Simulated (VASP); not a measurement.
Input of a VASP 6.6.1 run:

The input INCAR:

```
SYSTEM = BN
PREC = Accurate
ENCUT = 600
EDIFF = 1E-6
ISMEAR = 0
SIGMA = 0.02
LREAL = .FALSE.
LASPH = .TRUE.
NELM = 120
ALGO = Normal
ISIF = 2
LWAVE = .FALSE.
LCHARG = .FALSE.
GGA = PE
IVDW = 12
NBANDS = 16
GGA_COMPAT = .FALSE.
```

KPOINTS

```
regular mesh
0
G
  18 18 6
  0 0 0
```

File POSCAR:

```
BN
1.0
    2.4682547530      0.0000000000      0.0000000000
   -1.2341273765      2.1375713191      0.0000000000
    0.0000000000      0.0000000000      5.1662345305
B N
2 2
Direct
    0.3333333333      0.6666666667      0.2500000000
    0.6666666667      0.3333333333      0.7500000000
    0.3333333333      0.6666666667      0.7500000000
    0.6666666667      0.3333333333      0.2500000000
```

Potentials or basis: VASP PAW PBE potentials, release 64 (B, N).

Launch:

```bash
$ cat potpaw_PBE.64/B/POTCAR potpaw_PBE.64/N/POTCAR > POTCAR
$ mpirun -np 1 vasp_std > vasp.out
```

**Question.** What does it give for the pressure?

**Answer.** 24.7 GPa.

**Question.** Estimate the dispersion energy per atom.

**Answer.** -0.193 eV.

Caveat: the cell stands under pressure.

The PBE+D3(BJ) single point behind this (4 atoms in its input) needed 59 s (wall time) on one MPI rank of Intel Xeon 8481C. The host was shared with other jobs, which can slow a run.
